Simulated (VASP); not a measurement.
# GaP in VASP: further runs

GaP is run at these levels: PBE; tasks: single point.

All numbers are computed with VASP 6.6.1; they aren't measurements. Logs are shortened: lines on timing, memory, paths and dates and some standing lists are left out, and cuts for length are marked.

## Step 1: The cell of the first run

The cell holds a slab with vacuum, 6 atoms: a = 3.893 Å, b = 5.506 Å, c = 19.893 Å, α = 90.00°, β = 90.00°, γ = 90.00°.

## Step 2: Single point, PBE

INCAR

```
SYSTEM = GaP
PREC = Accurate
ENCUT = 520
EDIFF = 1E-7
ISMEAR = -1
SIGMA = 0.02
LREAL = .False.
LASPH = .True.
NELM = 60
ALGO = Normal
ISIF = 2
LWAVE = .False.
LCHARG = .False.
LDIPOL = .True.
IDIPOL = 3
DIPOL = 0.5 0.5 0.500
GGA = PE
NBANDS = 36
```

KPOINTS

```
Automatic mesh
0
Gamma
  8 6 1
  0 0 0
```

POSCAR

```
GaP
1.0
    3.8933171696      0.0000000000      0.0000000000
    0.0000000000      5.5059819439      0.0000000000
    0.0000000000      0.0000000000     19.8933000000
Ga P
3 3
Direct
    0.2500000000      0.1250000000      0.4021450144
    0.7500000000      0.6250000000      0.5000000000
    0.2500000000      0.1250000000      0.5978549856
    0.7500000000      0.8750000000      0.4021450144
    0.2500000000      0.3750000000      0.5000000000
    0.7500000000      0.8750000000      0.5978549856
```

Potentials or basis: VASP PAW PBE potentials, release 64 (Ga_d, P).

Command:

```
cat potpaw_PBE.64/Ga_d/POTCAR potpaw_PBE.64/P/POTCAR > POTCAR
mpirun -np 1 vasp_std > vasp.out
```

OUTCAR:

```text
SYSTEM = GaP
   PREC = Accurate
   ENCUT = 520
   EDIFF = 1E-7
   ISMEAR = -1
   LREAL = .False.
   LASPH = .True.
   NELM = 60
   ISIF = 2
   GGA = PE

 ion  position               nearest neighbor table
   1  0.250  0.125  0.402-   4 2.38   4 2.38   5 2.38
   2  0.750  0.625  0.500-   5 2.38   5 2.38   6 2.38   4 2.38
   3  0.250  0.125  0.598-   6 2.38   6 2.38   5 2.38
   4  0.750  0.875  0.402-   1 2.38   1 2.38   2 2.38
   5  0.250  0.375  0.500-   2 2.38   2 2.38   3 2.38   1 2.38
   6  0.750  0.875  0.598-   3 2.38   3 2.38   2 2.38

  LATTYP: Found a simple orthorhombic cell.
 ALAT       =     3.8933171696
 B/A-ratio  =     1.4142135624
 C/A-ratio  =     5.1096016927

  Lattice vectors:

 A1 = (   3.8933171696,   0.0000000000,   0.0000000000)
 A2 = (   0.0000000000,   5.5059819439,   0.0000000000)
 A3 = (   0.0000000000,   0.0000000000,  19.8933000000)

Analysis of symmetry for initial positions (statically):
=====================================================================
 Subroutine PRICEL returns:
 Original cell was already a primitive cell.

 Routine SETGRP: Setting up the symmetry group for a
 simple orthorhombic supercell.

 Subroutine GETGRP returns: Found  4 space group operations
 (whereof  2 operations were pure point group operations)
 out of a pool of  8 trial point group operations.

The static configuration has the point symmetry C_1h.
 The point group associated with its full space group is C_2v.

Analysis of symmetry for dynamics (positions and initial velocities):
=====================================================================
 Subroutine PRICEL returns:
 Original cell was already a primitive cell.

 Routine SETGRP: Setting up the symmetry group for a
 simple orthorhombic supercell.

 Subroutine GETGRP returns: Found  4 space group operations
 (whereof  2 operations were pure point group operations)
 out of a pool of  8 trial point group operations.

The dynamic configuration has the point symmetry C_1h.
 The point group associated with its full space group is C_2v.

 Subroutine INISYM returns: Found  4 space group operations
 (whereof  2 operations are pure point group operations),
 and found     1 'primitive' translations

----------------------------------------------------------------------------------------

                                     Primitive cell

  volume of cell :     426.4434

  direct lattice vectors                    reciprocal lattice vectors
     3.893317170  0.000000000  0.000000000     0.256850381  0.000000000  0.000000000
     0.000000000  5.505981944  0.000000000     0.000000000  0.181620646  0.000000000
     0.000000000  0.000000000 19.893300000     0.000000000  0.000000000  0.050268181

  length of vectors
     3.893317170  5.505981944 19.893300000     0.256850381  0.181620646  0.050268181

  position of ions in fractional coordinates (direct lattice)
     0.250000000  0.125000000  0.402145014
     0.750000000  0.625000000  0.500000000
     0.250000000  0.125000000  0.597854986
     0.750000000  0.875000000  0.402145014
     0.250000000  0.375000000  0.500000000
     0.750000000  0.875000000  0.597854986

  ion indices of the primitive-cell ions
   primitive index   ion index
                 1           1
                 2           2
                 3           3
                 4           4
                 5           5
                 6           6

----------------------------------------------------------------------------------------

 KPOINTS: Automatic mesh

Automatic generation of k-mesh.
 Grid dimensions read from file:
 generate k-points for:    8    6    1

 Generating k-lattice:

  Cartesian coordinates                     Fractional coordinates (reciprocal lattice)
     0.032106298  0.000000000  0.000000000     0.125000000  0.000000000  0.000000000
     0.000000000  0.030270108  0.000000000     0.000000000  0.166666667  0.000000000
     0.000000000  0.000000000  0.050268181     0.000000000  0.000000000  1.000000000

  Length of vectors
     0.032106298  0.030270108  0.050268181

  Shift w.r.t. Gamma in fractional coordinates (k-lattice)
     0.000000000  0.000000000  0.000000000

 Subroutine IBZKPT returns following result:
 ===========================================

 Found     20 irreducible k-points:

 Following reciprocal coordinates:
            Coordinates               Weight
  0.000000  0.000000  0.000000      1.000000
  0.125000  0.000000  0.000000      2.000000
  0.250000  0.000000  0.000000      2.000000
  0.375000  0.000000  0.000000      2.000000
  0.500000  0.000000  0.000000      1.000000
  0.000000  0.166667  0.000000      2.000000
[... 12 lines left out ...]
  0.375000  0.500000  0.000000      2.000000
  0.500000  0.500000  0.000000      1.000000
   k-points           NKPTS =     20   k-points in BZ     NKDIM =     20   number of bands    NBANDS=     36
   number of dos      NEDOS =    301   number of ions     NIONS =      6
   total plane-waves  NPLWV = 189000
   dimension x,y,z NGX =    30 NGY =   42 NGZ =  150
   dimension x,y,z NGXF=    60 NGYF=   84 NGZF=  300
   ions per type =               3   3
   NGX,Y,Z   is equivalent  to a cutoff of  12.81, 12.68, 12.54 a.u.
   NGXF,Y,Z  is equivalent  to a cutoff of  25.62, 25.36, 25.07 a.u.
 SYSTEM =  GaP
   PREC   = accura    normal or accurate (medium, high low for compatibility)
   ISTART =      0    job   : 0-new  1-cont  2-samecut
   ICHARG =      2    charge: 1-file 2-atom 10-const
   ISPIN  =      1    spin polarized calculation?
   LNONCOLLINEAR =      F non collinear calculations
   LSORBIT =      F    spin-orbit coupling
   LASPH  =      T    aspherical Exc in radial PAW
   ENCUT  =  520.0 eV  38.22 Ry    6.18 a.u.   7.24 10.24 36.99*2*pi/ulx,y,z
   NELM   =     60;   NELMIN=  2; NELMDL= -5     # of ELM steps
   EDIFF  = 0.1E-06   stopping-criterion for ELM
   LREAL  =      F    real-space projection
   EDIFFG = 0.1E-05   stopping-criterion for IOM
   NSW    =      0    number of steps for IOM
   IBRION =     -1    ionic relax: 0-MD 1-quasi-New 2-CG
   NFREE  =      0    steps in history (QN), initial steepest desc. (CG)
   ISIF   =      2    stress and relaxation
   ISYM   =      2    0-nonsym 1-usesym 2-fastsym
   POTIM  = 0.5000    time-step for ionic-motion
   TEBEG  =    0.0;   TEEND  =   0.0 temperature during run
   PSTRESS=    0.0 pullay stress
   NELECT =      54.0000    total number of electrons
   NUPDOWN=      -1.0000    fix difference up-down
   EMIN   =  10.00;   EMAX   =-10.00  energy-range for DOS
   EFERMI =   0.00;   METHOD = LEGACY
   ISMEAR =    -1;   SIGMA  =   0.02  broadening in eV -4-tet -1-fermi 0-gaus
   EFERMI_NEDOS =   21; number of points for ismear=-14 and -15
   IALGO  =     38    algorithm
   IMIX   =      4    mixing-type and parameters
     AMIX     =   0.40;   BMIX     =  1.00
     AMIX_MAG =   1.60;   BMIX_MAG =  1.00
  volume/ion in A,a.u.               =      71.07       479.63
  Fermi-wavevector in a.u.,A,eV,Ry     =   0.822089  1.553523  9.195235  0.675831
  Thomas-Fermi vector in A             =   1.933363
   LORBIT       =      0    0 simple, 1 ext, 2 COOP (PROOUT), +10 PAW based schemes
   GGA     = PE    functional components
   LHFCALC =     F    Hartree Fock is set to
   AEXX    =    0.0000 exact exchange contribution
   IVDW    =     0    specifies the selected vdW correction
   LEPSILON=     F    determine dielectric tensor
   LRPA    =     F    only Hartree local field effects (RPA)
 non-spin polarized calculation
  energy-cutoff  :      520.00
  volume of cell :      426.44
 maximum number of plane-waves:     11516
 NGX is ok and might be reduce to    30

 dipolmoment           0.000000      0.000000      0.000000 electrons x Angstroem

 number of electron      54.0000005 magnetization

 dipolmoment           0.000000      0.000000     -0.000000 electrons x Angstroem

 Free energy of the ion-electron system (eV)
  ---------------------------------------------------
  ext. energy  EPLUGINS =         0.00000000
  ---------------------------------------------------
  free energy    TOTEN  =       -23.99542378 eV

  energy without entropy =      -23.99124617  energy(sigma->0) =      -23.99333498

 E-fermi :  -2.0975     XC(G=0):  -3.6443

 val. band max:       -2.1148256733   @ k =   0.5000   0.1667   0.0000
 cond. band min:      -2.0870737523   @ k =   0.5000   0.3333   0.0000
 fundamental gap:      0.0277519210
 Fermi energy:        -2.0974882332

 k-point     1 :       0.0000    0.0000    0.0000
  band No.  band energies     occupation
      1     -17.0401      2.00000
      2     -17.0070      2.00000
      3     -16.9999      2.00000
      4     -16.9854      2.00000
      5     -16.9436      2.00000
      6     -16.9410      2.00000
[... 28 lines left out ...]
     35       2.5612      0.00000
     36       2.7141      0.00000

 k-point     2 :       0.1250    0.0000    0.0000
  band No.  band energies     occupation
      1     -17.0402      2.00000
      2     -17.0047      2.00000
      3     -16.9980      2.00000
      4     -16.9852      2.00000
      5     -16.9493      2.00000
      6     -16.9470      2.00000
[... 28 lines left out ...]
     35       2.6867      0.00000
     36       2.7454      0.00000

 k-point     3 :       0.2500    0.0000    0.0000
  band No.  band energies     occupation
      1     -17.0410      2.00000
      2     -16.9992      2.00000
      3     -16.9941      2.00000
      4     -16.9860      2.00000
      5     -16.9622      2.00000
      6     -16.9582      2.00000
[... 28 lines left out ...]
     35       2.7603      0.00000
     36       3.2062      0.00000
[... 586 lines left out ...]
 k-point    19 :       0.3750    0.5000    0.0000
  band No.  band energies     occupation
      1     -17.0379      2.00000
      2     -16.9929      2.00000
      3     -16.9929      2.00000
      4     -16.9862      2.00000
      5     -16.9768      2.00000
      6     -16.9637      2.00000
[... 28 lines left out ...]
     35       3.2424      0.00000
     36       3.6595      0.00000

 k-point    20 :       0.5000    0.5000    0.0000
  band No.  band energies     occupation
      1     -17.0376      2.00000
      2     -16.9909      2.00000
      3     -16.9894      2.00000
      4     -16.9889      2.00000
      5     -16.9841      2.00000
      6     -16.9652      2.00000
[... 28 lines left out ...]
     35       3.4030      0.00000
     36       3.5539      0.00000

------------------------ aborting loop because EDIFF is reached ----------------------------------------

 vacuum level on the upper side and lower side of the slab       (xc-potential included)        -0.040        -0.040

  FORCE on cell =-STRESS in cart. coord.  units (eV):
  Direction    XX          YY          ZZ          XY          YZ          ZX
  --------------------------------------------------------------------------------------
  -------------------------------------------------------------------------------------
  Total       -2.4903481     -3.2291820      1.6261375      0.0000000      0.0000000      0.0000000
  in kB       -9.3564097    -12.1322599      6.1095110      0.0000000      0.0000000      0.0000000
  external PRESSURE =      -5.1263862 kB  Pullay stress =       0.0000000 kB

 VOLUME and BASIS-vectors are now :
 -----------------------------------------------------------------------------
  energy-cutoff  :      520.00
  volume of cell :      426.44
      direct lattice vectors                 reciprocal lattice vectors
     3.893317170  0.000000000  0.000000000     0.256850381  0.000000000  0.000000000
     0.000000000  5.505981944  0.000000000     0.000000000  0.181620646  0.000000000
     0.000000000  0.000000000 19.893300000     0.000000000  0.000000000  0.050268181

 POSITION                                       TOTAL-FORCE (eV/Angst)
 -----------------------------------------------------------------------------------
      0.97333      0.68825      7.99999        -0.000000     -1.366736      0.929335
      2.91999      3.44124      9.94665         0.000000      0.645326      0.000000
      0.97333      0.68825     11.89331         0.000000     -1.366736     -0.929335
      2.91999      4.81773      7.99999         0.000000      0.593507     -1.351459
      0.97333      2.06474      9.94665         0.000000      0.901131      0.000000
      2.91999      4.81773     11.89331         0.000000      0.593507      1.351459
 -----------------------------------------------------------------------------------
    total drift:                                0.000000     -0.000123     -0.000000

  FREE ENERGIE OF THE ION-ELECTRON SYSTEM (eV)
  ---------------------------------------------------
  free  energy   TOTEN  =       -23.9954237795 eV

  energy  without entropy=      -23.9912461746  energy(sigma->0) =      -23.99333498

 vacuum level on the upper side and lower side of the slab         2.720         2.720
```

It took 14 min on 1 thread of Intel Xeon 6975P-C (Granite Rapids), shared host; peak memory 0.6 GiB.

What came out:

* Free energy: -23.9954 eV
* Largest force: 1.653 eV/Å
* Band gap on the k mesh: 0.03 eV (least direct gap 0.07 eV)

Forces on the atoms (eV/Å):
```
Ga   0.000 -1.367  0.929
Ga   0.000  0.645  0.000
Ga   0.000 -1.367 -0.929
P    0.000  0.594 -1.351
P    0.000  0.901  0.000
P    0.000  0.594  1.351
```

Caveat: semilocal functionals underestimate gaps, and a narrow one can read as zero.

## Step 3: Single point, PBE

INCAR

```
PREC     = Accurate       # precision mode
ENCUT    = 520            # plane-wave cutoff, eV
EDIFF    = 1E-6           # SCF threshold, eV
ISMEAR   = -1             # smearing method
SIGMA    = 0.02           # smearing width, eV
LREAL    = F              # projectors in reciprocal space
LASPH    = T              # aspherical terms in the spheres
NELM     = 80             # most SCF steps
ALGO     = Normal         # electronic algorithm
ISIF     = 2              # what is computed and relaxed
LWAVE    = F              # write WAVECAR
LCHARG   = T              # write CHGCAR
LDIPOL   = T            
IDIPOL   = 3            
DIPOL    = 0.5 0.5 0.500
GGA      = PE             # functional
LELF     = T              # ELF
LVHAR    = T            
LVACPOTAV= T            
NBANDS   = 36             # bands
```

KPOINTS

```
regular mesh
0
Gamma
  8 6 1
```

POSCAR is that of step 2.

Potentials or basis: VASP PAW PBE potentials, release 64 (Ga_d, P).

Command:

```
cat potpaw_PBE.64/Ga_d/POTCAR potpaw_PBE.64/P/POTCAR > POTCAR
mpirun -np 1 vasp_std > vasp.out
```

Wall time 11 min (1 thread of Intel Xeon 6975P-C (Granite Rapids), shared host); peak memory 0.59 GiB.

Results (log left out):

- Free energy: -23.9954 eV
- Largest force: 1.653 eV/Å
- Band gap on the k mesh: 0.03 eV (least direct gap 0.07 eV)

Forces on the atoms (eV/Å):
```
Ga   0.000 -1.367  0.929
Ga   0.000  0.645  0.000
Ga   0.000 -1.367 -0.929
P    0.000  0.593 -1.351
P    0.000  0.901  0.000
P    0.000  0.593  1.351
```

Levels at points of the mesh, in eV from the valence-band top:
| k point | band 24 | band 25 | band 26 | band 27 | band 28 | band 29 | band 30 | band 31 |
| --- | --- | --- | --- | --- | --- | --- | --- | --- |
| (0.00, 0.00, 0.00) | -1.18 | -0.95 | -0.63 | -0.28 | 0.32 | 1.95 | 2.14 | 3.10 |
| (0.50, 0.00, 0.00) | -2.37 | -2.17 | -1.01 | -0.01 | 0.12 | 1.16 | 2.47 | 3.17 |
| (0.00, 0.50, 0.00) | -1.19 | -0.88 | -0.85 | -0.16 | 0.26 | 1.05 | 2.76 | 2.87 |
| (0.50, 0.50, 0.00) | -2.42 | -2.24 | -0.97 | -0.19 | 0.04 | 1.44 | 3.25 | 4.19 |

Caveat: semilocal functionals underestimate gaps, and a narrow one can read as zero.
